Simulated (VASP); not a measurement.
YSi11O23 (a cell with a defect), 35 atoms in the cell. The cell holds a defect, 35 atoms: a = 7.454 Å, b = 7.454 Å, c = 10.042 Å, α = 70.32°, β = 70.32°, γ = 71.37°. 

```yaml
Program: VASP 6.6.1
Task: single point
Functional: PBE
Potentials_or_basis: VASP PAW PBE potentials, release 64 (Si, O, Y_sv)
Cutoff: 520 eV
k_mesh: 1 × 1 × 1, shifted
Occupations: fermi-dirac, width 0.01 eV
Spin: collinear spin
Fixed_moment: 1 μB
Dipole_correction: no
Further_INCAR_settings: LREAL = Auto; ALGO = Normal; EDIFF = 1e-06; NBANDS = 124
```

Potentials or basis: VASP PAW PBE potentials, release 64 (Si, O, Y_sv).

Command:

```bash
$ cat potpaw_PBE.64/Si/POTCAR potpaw_PBE.64/O/POTCAR potpaw_PBE.64/Y_sv/POTCAR > POTCAR
$ mpirun -np 1 vasp_std > vasp.out
```

Hardware: 1 thread of Intel(R) Xeon(R) Platinum 8259CL CPU @ 2.50GHz (Skylake/Cascade Lake), with other jobs on the host.

**Question.** How long does it take, and how much memory?

**Answer.** It took 4.9 min on 1 thread of Intel(R) Xeon(R) Platinum 8259CL CPU @ 2.50GHz (Skylake/Cascade Lake), with other jobs on the host, peak memory 0.76 GiB. Counts: scf iterations 17, k points 1.
